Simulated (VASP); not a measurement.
A run of VASP 6.6.1 is set up as follows.

INCAR

```
SYSTEM = Al3InSb4
PREC     = Accurate       ! precision mode
ENCUT    = 520            ! plane-wave cutoff, eV
EDIFF    = 1E-6           ! SCF threshold, eV
ISMEAR   = 0              ! smearing method
SIGMA    = 0.1            ! smearing width, eV
LREAL    = .FALSE.        ! projectors in reciprocal space
LASPH    = .TRUE.         ! aspherical terms in the spheres
NELM     = 100            ! most SCF steps
ALGO     = Normal         ! electronic algorithm
ISIF     = 2              ! what is computed and relaxed
LWAVE    = .FALSE.        ! write WAVECAR
LCHARG   = .FALSE.        ! write CHGCAR
GGA      = PE             ! functional
NBANDS   = 31             ! bands
```

KPOINTS

```
Automatic mesh
0
G
  4 4 4
  0 0 0
```

The input POSCAR:

```
Al3InSb4
1.0
    6.3221994000      0.0000000000      0.0000000000
    0.0000000000      6.3221994000      0.0000000000
   -3.1610997000     -3.1610997000      6.3167974000
Al In Sb
3 1 4
Direct
    0.5000000000      0.5000000000      0.0000000000
    0.7500000000      0.2500000000      0.5000000000
    0.2500000000      0.7500000000      0.5000000000
    0.0000000000      0.0000000000      0.0000000000
    0.8684280000      0.8684280000      0.2588040000
    0.3903760000      0.3903760000      0.2588040000
    0.6096240000      0.1315720000      0.7411960000
    0.1315720000      0.6096240000      0.7411960000
```

Potentials or basis: VASP PAW PBE potentials, release 64 (Al, In_d, Sb).

Launch:

```console
$ cat potpaw_PBE.64/Al/POTCAR potpaw_PBE.64/In_d/POTCAR potpaw_PBE.64/Sb/POTCAR > POTCAR
$ mpirun -np 1 vasp_std > vasp.out
```

Task: Estimate the largest force.

Result: 0.013 eV/Å.

Task: Predict the band gap on the k mesh.

Result: 0.79 eV.

Forces in eV/Å, atoms in the order of the input:
```
Al   0.000  0.000  0.000
Al   0.000  0.000  0.000
Al   0.000  0.000  0.000
In   0.000  0.000  0.000
Sb   0.008  0.008 -0.008
Sb  -0.008 -0.008 -0.008
Sb   0.008 -0.008  0.008
Sb  -0.008  0.008  0.008
```

Caveat: semilocal functionals underestimate gaps, and a narrow one can read as zero; spin-orbit coupling is left out, which moves the levels of the heavy elements. A k mesh can miss the band edges.

The PBE single point behind this (8 atoms in its input) took 91 s (wall time) on one MPI rank of Intel Xeon 6975P-C (Granite Rapids). The host was shared with other jobs, which can slow a run.
